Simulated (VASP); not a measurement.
# Ga16O23 (a cell with a defect) in VASP: notebook

The runs below take Ga16O23 (a cell with a defect) through single point, with PBE.

Everything below comes from runs of VASP 6.6.1. Logs are shortened: lines on timing, memory, paths and dates and some standing lists are left out, and cuts for length are marked.

## (1) The cell of the first run

The cell holds a defect, 39 atoms: a = 5.399 Å, b = 10.798 Å, c = 10.798 Å, α = 55.86°, β = 55.86°, γ = 55.86°.

## (2) Single point, PBE

INCAR

```
SYSTEM = Ga16O23
PREC = Accurate
ENCUT = 520
EDIFF = 1E-6
ISMEAR = -1
SIGMA = 0.01
LREAL = Auto
LASPH = .TRUE.
NELM = 120
ALGO = Normal
ISIF = 2
LWAVE = .FALSE.
LCHARG = .FALSE.
GGA = PE
NELECT = 345.0
NBANDS = 198
GGA_COMPAT = .FALSE.
```

KPOINTS

```
Automatic mesh
0
Gamma
  1 1 1
  0.25 0.25 0.25
```

POSCAR

```
Ga16O23
1.0
    2.5289754451      1.4601046709      4.5413080054
   -5.0579508901      2.9202093417      9.0826160107
    0.0000000000     -5.8404185822      9.0826160433
Ga O
16 23
Direct
    0.8801082366      0.4217686296      0.4332806883
    0.6678115088      0.3091722189      0.3176879532
    0.1468986414      0.0709066767      0.0710038274
    0.3622527435      0.1758915631      0.1765103389
    0.8494510871      0.4266671189      0.9333498242
    0.6415974196      0.3217771204      0.8233206700
    0.1453190403      0.0703331203      0.5728326979
    0.3560820734      0.1808774755      0.6772328592
    0.8549872065      0.9249836912      0.4275517119
    0.6391076240      0.8221561116      0.3217191085
    0.1299141852      0.5722224862      0.0716519889
    0.3445598966      0.6861896804      0.1629520105
    0.8532525158      0.9309193069      0.9259083158
    0.6432514142      0.8262386917      0.8175943537
    0.1283205480      0.5756633243      0.5872985870
    0.3577900197      0.6790764426      0.6802364114
    0.7503530643      0.2247624126      0.0266940900
    0.4445595424      0.0267537243      0.3751852481
    0.0396520523      0.3770057293      0.2286279513
    0.2664943329      0.2791285253      0.4719310629
    0.9567166495      0.1182137971      0.2756213627
    0.5471982682      0.4736383975      0.1327585235
    0.7473596245      0.2332775573      0.5214005440
    0.4464602917      0.0277572721      0.8730997671
    0.0513060286      0.3766826730      0.7227812619
    0.2472961856      0.2770524403      0.9757655710
    0.9469243050      0.1273485963      0.7729132568
    0.5519026783      0.4743988607      0.6226248012
    0.7435045910      0.7253189713      0.0261205367
    0.0519750194      0.8728378160      0.2232631304
    0.2497924559      0.7724617581      0.4731679127
    0.9371673841      0.6236340685      0.2781804411
    0.5552570000      0.9734102123      0.1234462183
    0.7510227765      0.7221928461      0.5264494371
    0.4452614985      0.5256791257      0.8772329179
    0.0503558093      0.8758526255      0.7226818809
    0.2490115003      0.7764057705      0.9699131102
    0.9441094884      0.6240002508      0.7811573884
    0.5541270108      0.9755782053      0.6219812175
```

Potentials or basis: VASP PAW PBE potentials, release 64 (Ga_d, O).

Launch:

```console
$ cat potpaw_PBE.64/Ga_d/POTCAR potpaw_PBE.64/O/POTCAR > POTCAR
$ mpirun -np 1 vasp_std > vasp.out
```

OUTCAR:

```text
SYSTEM = Ga16O23
   PREC = Accurate
   ENCUT = 520
   EDIFF = 1E-6
   ISMEAR = -1
   LREAL = Auto
   LASPH = .TRUE.
   NELM = 120
   ISIF = 2
   GGA = PE
   NELECT = 345.0

 ion  position               nearest neighbor table
   1  0.880  0.422  0.433-  20 1.88  32 1.93  28 1.94  23 2.06  19 2.11
   2  0.668  0.309  0.318-  21 1.88  20 1.93  22 1.94  19 2.05  23 2.08   4 2.91
   3  0.147  0.071  0.071-  24 1.95  17 1.96  30 1.97  21 2.08  33 2.10  26 2.11   4 2.89
   4  0.362  0.176  0.177-  17 1.94  18 1.94  19 2.02  26 2.09  33 2.09  21 2.12   3 2.89   2 2.91

   5  0.849  0.427  0.933-  26 1.95  38 1.96  22 1.98  17 2.07  35 2.10  25 2.14   6 2.90  15 2.91

   6  0.642  0.322  0.823-  26 1.95  27 1.95  28 1.98  35 2.11  17 2.11  25 2.12   5 2.90
   7  0.145  0.070  0.573-  36 1.94  18 1.95  23 2.01  27 2.09  39 2.09  20 2.19   8 2.91
   8  0.356  0.181  0.677-  24 1.94  25 1.94  23 1.97  20 2.06  27 2.12  39 2.13   7 2.91
   9  0.855  0.925  0.428-  21 1.94  39 1.95  31 1.96  34 2.08  30 2.10  18 2.10  10 2.88
  10  0.639  0.822  0.322-  33 1.95  31 1.95  32 1.95  30 2.11  18 2.11  34 2.12   9 2.88
  11  0.130  0.572  0.072-  29 1.92  19 1.94  35 1.94  32 2.12  37 2.14  22 2.20  12 2.84
  12  0.345  0.686  0.163-  30 1.93  29 1.94  37 1.98  22 2.05  32 2.12  11 2.84  14 2.91
  13  0.853  0.931  0.926-  33 1.94  27 1.95  37 1.96  24 2.10  36 2.11  29 2.12  14 2.89
  14  0.643  0.826  0.818-  39 1.93  38 1.96  37 1.97  36 2.08  24 2.09  29 2.12  13 2.89  12 2.91

  15  0.128  0.576  0.587-  25 1.93  34 1.95  38 1.99  31 2.05  28 2.07  16 2.83   5 2.91
  16  0.358  0.679  0.680-  36 1.94  34 1.94  35 1.95  38 2.14  28 2.14  31 2.15  15 2.83
  17  0.750  0.225  0.027-   4 1.94   3 1.96   5 2.07   6 2.11
  18  0.445  0.027  0.375-   4 1.94   7 1.95   9 2.10  10 2.11
  19  0.040  0.377  0.229-  11 1.94   4 2.02   2 2.05   1 2.11
  20  0.266  0.279  0.472-   1 1.88   2 1.93   8 2.06   7 2.19
  21  0.957  0.118  0.276-   2 1.88   9 1.94   3 2.08   4 2.12
  22  0.547  0.474  0.133-   2 1.94   5 1.98  12 2.05  11 2.20
[... 15 lines left out ...]
  38  0.944  0.624  0.781-  14 1.96   5 1.96  15 1.99  16 2.14
  39  0.554  0.976  0.622-  14 1.93   9 1.95   7 2.09   8 2.13

  LATTYP: Found a base centered monoclinic cell.
 ALAT       =    14.7964817519
 B/A-ratio  =     0.6836693986
 C/A-ratio  =     0.3648959281
 COS(beta)  =    -0.0893300005

  Lattice vectors:

 A1 = (   7.5869263352,  -1.4601046708,  -4.5413080053)
 A2 = (   2.5289754451,   7.3005232531,  -4.5413080379)
 A3 = (   2.5289754451,   1.4601046709,   4.5413080054)

Analysis of symmetry for initial positions (statically):
=====================================================================
 Subroutine PRICEL returns:
 Original cell was already a primitive cell.

 Routine SETGRP: Setting up the symmetry group for a
 base centered monoclinic supercell.

 Subroutine GETGRP returns: Found  1 space group operations
 (whereof  1 operations were pure point group operations)
 out of a pool of  4 trial point group operations.

The static configuration has the point symmetry C_1 .

Analysis of symmetry for dynamics (positions and initial velocities):
=====================================================================
 Subroutine PRICEL returns:
 Original cell was already a primitive cell.

 Routine SETGRP: Setting up the symmetry group for a
 base centered monoclinic supercell.

 Subroutine GETGRP returns: Found  1 space group operations
 (whereof  1 operations were pure point group operations)
 out of a pool of  4 trial point group operations.

The dynamic configuration has the point symmetry C_1 .

 Subroutine INISYM returns: Found  1 space group operations
 (whereof  1 operations are pure point group operations),
 and found     1 'primitive' translations

----------------------------------------------------------------------------------------

                                     Primitive cell

  volume of cell :     402.4582

  direct lattice vectors                    reciprocal lattice vectors
     2.528975445  1.460104671  4.541308005     0.197708523  0.114147069  0.073400291
    -5.057950890  2.920209342  9.082616011    -0.098854262  0.057073535  0.036700146
     0.000000000 -5.840418582  9.082616043     0.000000000 -0.114147069  0.036700146

  length of vectors
     5.399175942 10.798351884 10.798351884     0.239803704  0.119901852  0.119901852

  position of ions in fractional coordinates (direct lattice)
     0.880108237  0.421768630  0.433280688
     0.667811509  0.309172219  0.317687953
     0.146898641  0.070906677  0.071003827
     0.362252744  0.175891563  0.176510339
     0.849451087  0.426667119  0.933349824
     0.641597420  0.321777120  0.823320670
[... 31 lines left out ...]
     0.944109488  0.624000251  0.781157388
     0.554127011  0.975578205  0.621981218

  ion indices of the primitive-cell ions
   primitive index   ion index
                 1           1
                 2           2
                 3           3
                 4           4
                 5           5
                 6           6
[... 31 lines left out ...]
                38          38
                39          39

----------------------------------------------------------------------------------------

 KPOINTS: Automatic mesh

Automatic generation of k-mesh.
 Grid dimensions read from file:
 generate k-points for:    1    1    1

 Generating k-lattice:

  Cartesian coordinates                     Fractional coordinates (reciprocal lattice)
     0.197708523  0.114147069  0.073400291     1.000000000  0.000000000  0.000000000
    -0.098854262  0.057073535  0.036700146     0.000000000  1.000000000  0.000000000
     0.000000000 -0.114147069  0.036700146     0.000000000  0.000000000  1.000000000

  Length of vectors
     0.239803704  0.119901852  0.119901852

  Shift w.r.t. Gamma in fractional coordinates (k-lattice)
     0.250000000  0.250000000  0.250000000

 Subroutine IBZKPT returns following result:
 ===========================================

 Found      1 irreducible k-points:

 Following reciprocal coordinates:
            Coordinates               Weight
  0.250000  0.250000  0.250000      2.000000
   k-points           NKPTS =      1   k-points in BZ     NKDIM =      1   number of bands    NBANDS=    198
   number of dos      NEDOS =    301   number of ions     NIONS =     39
   total plane-waves  NPLWV = 256000
   dimension x,y,z NGX =    40 NGY =   80 NGZ =   80
   dimension x,y,z NGXF=    80 NGYF=  160 NGZF=  160
   ions per type =              16  23
   NGX,Y,Z   is equivalent  to a cutoff of  12.32, 12.32, 12.32 a.u.
   NGXF,Y,Z  is equivalent  to a cutoff of  24.63, 24.63, 24.63 a.u.
 SYSTEM =  Ga16O23
   PREC   = accura    normal or accurate (medium, high low for compatibility)
   ISTART =      0    job   : 0-new  1-cont  2-samecut
   ICHARG =      2    charge: 1-file 2-atom 10-const
   ISPIN  =      1    spin polarized calculation?
   LNONCOLLINEAR =      F non collinear calculations
   LSORBIT =      F    spin-orbit coupling
   LASPH  =      T    aspherical Exc in radial PAW
   ENCUT  =  520.0 eV  38.22 Ry    6.18 a.u.  10.04 20.08 20.08*2*pi/ulx,y,z
   NELM   =    120;   NELMIN=  2; NELMDL= -5     # of ELM steps
   EDIFF  = 0.1E-05   stopping-criterion for ELM
   LREAL  =      T    real-space projection
   EDIFFG = 0.1E-04   stopping-criterion for IOM
   NSW    =      0    number of steps for IOM
   IBRION =     -1    ionic relax: 0-MD 1-quasi-New 2-CG
   NFREE  =      0    steps in history (QN), initial steepest desc. (CG)
   ISIF   =      2    stress and relaxation
   ISYM   =      2    0-nonsym 1-usesym 2-fastsym
   POTIM  = 0.5000    time-step for ionic-motion
   TEBEG  =    0.0;   TEEND  =   0.0 temperature during run
   PSTRESS=    0.0 pullay stress
   NELECT =     345.0000    total number of electrons
   NUPDOWN=      -1.0000    fix difference up-down
   EMIN   =  10.00;   EMAX   =-10.00  energy-range for DOS
   EFERMI =   0.00;   METHOD = LEGACY
   ISMEAR =    -1;   SIGMA  =   0.01  broadening in eV -4-tet -1-fermi 0-gaus
   EFERMI_NEDOS =   21; number of points for ismear=-14 and -15
   IALGO  =     38    algorithm
   IMIX   =      4    mixing-type and parameters
     AMIX     =   0.40;   BMIX     =  1.00
     AMIX_MAG =   1.60;   BMIX_MAG =  1.00
  volume/ion in A,a.u.               =      10.32        69.64
  Fermi-wavevector in a.u.,A,eV,Ry     =   1.555157  2.938821 32.905875  2.418514
  Thomas-Fermi vector in A             =   2.659139
   LORBIT       =      0    0 simple, 1 ext, 2 COOP (PROOUT), +10 PAW based schemes
   GGA     = PE    functional components
   LHFCALC =     F    Hartree Fock is set to
   AEXX    =    0.0000 exact exchange contribution
   IVDW    =     0    specifies the selected vdW correction
   LEPSILON=     F    determine dielectric tensor
   LRPA    =     F    only Hartree local field effects (RPA)
 non-spin polarized calculation
  energy-cutoff  :      520.00
  volume of cell :      402.46
 maximum number of plane-waves:     10836
 NGX is ok and might be reduce to    40

 number of electron     345.0000013 magnetization

 Free energy of the ion-electron system (eV)
  ---------------------------------------------------
  ext. energy  EPLUGINS =         0.00000000
  ---------------------------------------------------
  free energy    TOTEN  =      -234.04880116 eV

  energy without entropy =     -234.03493821  energy(sigma->0) =     -234.04186969

 E-fermi :   6.3543     XC(G=0): -11.8167

 val. band max:        6.3543126362   @ k =   0.2500   0.2500   0.2500
 cond. band min:       8.2403862330   @ k =   0.2500   0.2500   0.2500
 fundamental gap:      1.8860735967
 Fermi energy:         6.3543126362

 k-point     1 :       0.2500    0.2500    0.2500
  band No.  band energies     occupation
      1     -14.5334      2.00000
      2     -13.8410      2.00000
      3     -13.7920      2.00000
      4     -13.7703      2.00000
      5     -13.7056      2.00000
      6     -13.6709      2.00000
[... 176 lines left out ...]
    183      10.5372      0.00000
    184      10.5716      0.00000
 [bands above 184 left out]

------------------------ aborting loop because EDIFF is reached ----------------------------------------

  FORCE on cell =-STRESS in cart. coord.  units (eV):
  Direction    XX          YY          ZZ          XY          YZ          ZX
  --------------------------------------------------------------------------------------
  -------------------------------------------------------------------------------------
  Total       -2.7757682     -3.8906507     -5.8395241     -0.2238088     -0.5267901      0.3607948
  in kB      -11.0502723    -15.4885950    -23.2470173     -0.8909779     -2.0971398      1.4363163
  external PRESSURE =     -16.5952949 kB  Pullay stress =       0.0000000 kB

 VOLUME and BASIS-vectors are now :
 -----------------------------------------------------------------------------
  energy-cutoff  :      520.00
  volume of cell :      402.46
      direct lattice vectors                 reciprocal lattice vectors
     2.528975445  1.460104671  4.541308005     0.197708523  0.114147069  0.073400291
    -5.057950890  2.920209342  9.082616011    -0.098854262  0.057073535  0.036700146
     0.000000000 -5.840418582  9.082616043     0.000000000 -0.114147069  0.036700146

 POSITION                                       TOTAL-FORCE (eV/Angst)
 -----------------------------------------------------------------------------------
      0.09249     -0.01384     11.76293        -0.017347     -0.000878     -0.006017
      0.12510      0.02249      8.72627        -0.015506     -0.000926     -0.002570
      0.01286      0.00686      1.95603         0.000757      0.002070     -0.011032
      0.02648      0.01167      4.84583        -0.004986      0.002345      0.012195
     -0.00982     -2.96491     16.21013        -0.000389      0.006562      0.012954
     -0.00495     -2.93208     13.31418         0.000409     -0.003357     -0.008362
[... 31 lines left out ...]
     -0.76853     -1.36158     17.05000        -0.005139     -0.006220      0.013508
     -3.53305      0.02535     17.02648        -0.001403     -0.000935      0.002982
 -----------------------------------------------------------------------------------
    total drift:                                0.004295     -0.007771     -0.001822

  FREE ENERGIE OF THE ION-ELECTRON SYSTEM (eV)
  ---------------------------------------------------
  free  energy   TOTEN  =      -234.0488011572 eV

  energy  without entropy=     -234.0349382135  energy(sigma->0) =     -234.04186969
```

Run time: 6 min. Hardware: 1 thread of Intel Xeon 8481C, shared host; peak memory 0.56 GiB.

Results:

```yaml
Free_energy: -234.0488 eV
Largest_force: 0.053 eV/Å
```

Forces in eV/Å, atoms in the order of the input:
```
Ga  -0.017 -0.001 -0.006
Ga  -0.016 -0.001 -0.003
Ga   0.001  0.002 -0.011
Ga  -0.005  0.002  0.012
Ga   0.000  0.007  0.013
Ga   0.000 -0.003 -0.008
Ga  -0.008  0.006 -0.005
Ga   0.001 -0.003  0.011
Ga  -0.006  0.005  0.013
Ga  -0.005 -0.002 -0.007
Ga   0.006  0.005 -0.003
Ga   0.022 -0.035  0.033
Ga   0.006  0.000  0.011
Ga   0.000 -0.005 -0.015
Ga   0.024  0.030 -0.035
Ga  -0.003 -0.004  0.004
O    0.004  0.000  0.000
O    0.005 -0.001  0.000
O    0.002  0.001  0.000
O    0.003 -0.003 -0.003
O    0.005 -0.005 -0.001
O   -0.007 -0.002 -0.007
O   -0.002 -0.003  0.002
O    0.001 -0.002  0.000
O    0.000 -0.005 -0.002
O    0.001  0.005  0.000
O    0.002  0.002  0.003
O   -0.002  0.001  0.000
O   -0.001  0.002  0.003
O    0.001 -0.002  0.000
O    0.000  0.000  0.000
O   -0.005  0.003 -0.001
O    0.000 -0.003 -0.001
O    0.000  0.008 -0.004
O    0.001  0.002  0.000
O    0.001  0.000  0.000
O   -0.004  0.007 -0.011
O   -0.005 -0.006  0.014
O   -0.001 -0.001  0.003
```

Levels at points of the mesh, in eV from the Fermi level:
```tsv
k point	band 169	band 170	band 171	band 172	band 173	band 174	band 175	band 176	band 177	band 178
(0.25, 0.25, 0.25)	-2.75	-2.69	-2.67	-2.53	0.00	1.89	2.46	3.09	3.41	3.65
```

Caveat: the k points lie up to 1.17 Å⁻¹ apart, too coarse for converged energies and pressures of a metal; the cell carries a net charge on a neutralising background, which shifts energy and pressure; the cell is charged against a uniform background, so pressure and absolute levels hang on convention; an odd number of electrons without spin polarisation forces a metal; a magnetic or distorted state may lie lower.

## (3) Single point, PBE

INCAR

```
SYSTEM = Ga16O23
ALGO = Normal
EDIFF = 1E-6
ENCUT = 520
GGA = PE
GGA_COMPAT = .False.
ISIF = 2
ISMEAR = -1
LASPH = .True.
LCHARG = .False.
LREAL = Auto
LWAVE = .False.
NBANDS = 198
NELECT = 344.0
NELM = 120
PREC = Accurate
SIGMA = 0.01
```

KPOINTS is that of step 2.

POSCAR

```
Ga16O23
1.0
    2.5289754451      1.4601046709      4.5413080054
   -5.0579508901      2.9202093417      9.0826160107
    0.0000000000     -5.8404185822      9.0826160433
Ga O
16 23
Direct
    0.8940010899      0.4191724420      0.4348618128
    0.6804653580      0.3019372639      0.3183736516
    0.1501951064      0.0685738550      0.0720153289
    0.3686792149      0.1734008342      0.1760723245
    0.8439268745      0.4240654076      0.9418101847
    0.6424344481      0.3218378134      0.8230947180
    0.1495178344      0.0693811219      0.5727154046
    0.3583547820      0.1825161753      0.6771974569
    0.8585033835      0.9215701339      0.4280504201
    0.6375512792      0.8209782072      0.3222630383
    0.1182386992      0.5713395812      0.0709691182
    0.3357594127      0.6931496728      0.1494313326
    0.8511287056      0.9335199499      0.9240465732
    0.6447740004      0.8291809030      0.8143127925
    0.1141401689      0.5762713317      0.6035366476
    0.3630610952      0.6794586043      0.6819652283
    0.7529815825      0.2244068541      0.0284325176
    0.4482362771      0.0235915338      0.3757177162
    0.0403387180      0.3759478188      0.2311285040
    0.2767474390      0.2789936447      0.4718832631
    0.9641831389      0.1131677531      0.2758470661
    0.5464886235      0.4742169784      0.1397278380
    0.7515660095      0.2352293955      0.5201529459
    0.4474579463      0.0276773577      0.8726322368
    0.0501239106      0.3773916199      0.7230720322
    0.2489122258      0.2765479005      0.9772950188
    0.9488869341      0.1285700521      0.7715342453
    0.5506131850      0.4741261776      0.6209431654
    0.7354940863      0.7265448809      0.0280795566
    0.0569180326      0.8680657706      0.2231657155
    0.2518846192      0.7676591207      0.4749754178
    0.9380341274      0.6229865005      0.2781011622
    0.5587242021      0.9724751422      0.1230848029
    0.7583747584      0.7176129740      0.5288682322
    0.4477381609      0.5238608272      0.8794346029
    0.0510555956      0.8760313398      0.7212749289
    0.2488111586      0.7769228258      0.9626278780
    0.9425999014      0.6217935237      0.7903222799
    0.5567933973      0.9758243257      0.6200262580
```

Potentials or basis: VASP PAW PBE potentials, release 64 (Ga_d, O).

Launch:

```console
$ cat potpaw_PBE.64/Ga_d/POTCAR potpaw_PBE.64/O/POTCAR > POTCAR
$ mpirun -np 1 vasp_std > vasp.out
```

Run time: 4.7 min. Hardware: 1 thread of Intel Xeon 8481C, shared host; peak memory 0.56 GiB.

It converged, with:

| Property | Result |
| --- | --- |
| Free energy | -240.6105 eV |
| Largest force | 0.046 eV/Å |

Forces on the atoms (eV/Å):
```
Ga  -0.010  0.000  0.002
Ga  -0.012 -0.002 -0.007
Ga  -0.001  0.001 -0.013
Ga  -0.002 -0.004  0.013
Ga   0.005  0.013  0.008
Ga   0.001 -0.003 -0.005
Ga  -0.008  0.004 -0.001
Ga   0.006 -0.008  0.005
Ga  -0.004  0.008  0.015
Ga  -0.004 -0.002 -0.008
Ga   0.005  0.012  0.005
Ga   0.018 -0.024  0.034
Ga   0.013 -0.001  0.007
Ga   0.001 -0.007 -0.014
Ga   0.018  0.024 -0.034
Ga  -0.003 -0.007  0.001
O    0.002  0.000 -0.001
O   -0.005  0.002  0.002
O    0.001  0.000  0.004
O   -0.004  0.001 -0.007
O    0.005 -0.003  0.000
O   -0.015 -0.007 -0.007
O   -0.006 -0.005  0.000
O   -0.005  0.001  0.000
O    0.000 -0.003 -0.006
O   -0.008 -0.001 -0.001
O   -0.003  0.004  0.002
O    0.002  0.007 -0.003
O   -0.003 -0.001  0.007
O   -0.002 -0.009  0.007
O    0.005  0.004  0.005
O    0.004 -0.004 -0.005
O    0.004 -0.007  0.003
O    0.004  0.014 -0.017
O    0.009  0.003  0.001
O   -0.002  0.001 -0.001
O   -0.002  0.010 -0.024
O   -0.006 -0.011  0.024
O    0.002  0.000  0.006
```

Levels at points of the mesh, in eV from the Fermi level:
| k point | band 168 | band 169 | band 170 | band 171 | band 172 | band 173 | band 174 | band 175 | band 176 | band 177 |
| --- | --- | --- | --- | --- | --- | --- | --- | --- | --- | --- |
| (0.25, 0.25, 0.25) | -0.55 | -0.54 | -0.47 | -0.45 | -0.32 | 2.62 | 4.48 | 4.98 | 5.49 | 5.68 |

Caveat: the k points lie up to 1.17 Å⁻¹ apart, too coarse for converged energies, forces and pressures; the cell carries a net charge on a neutralising background, which shifts energy and pressure; the cell is charged against a uniform background, so pressure and absolute levels hang on convention.
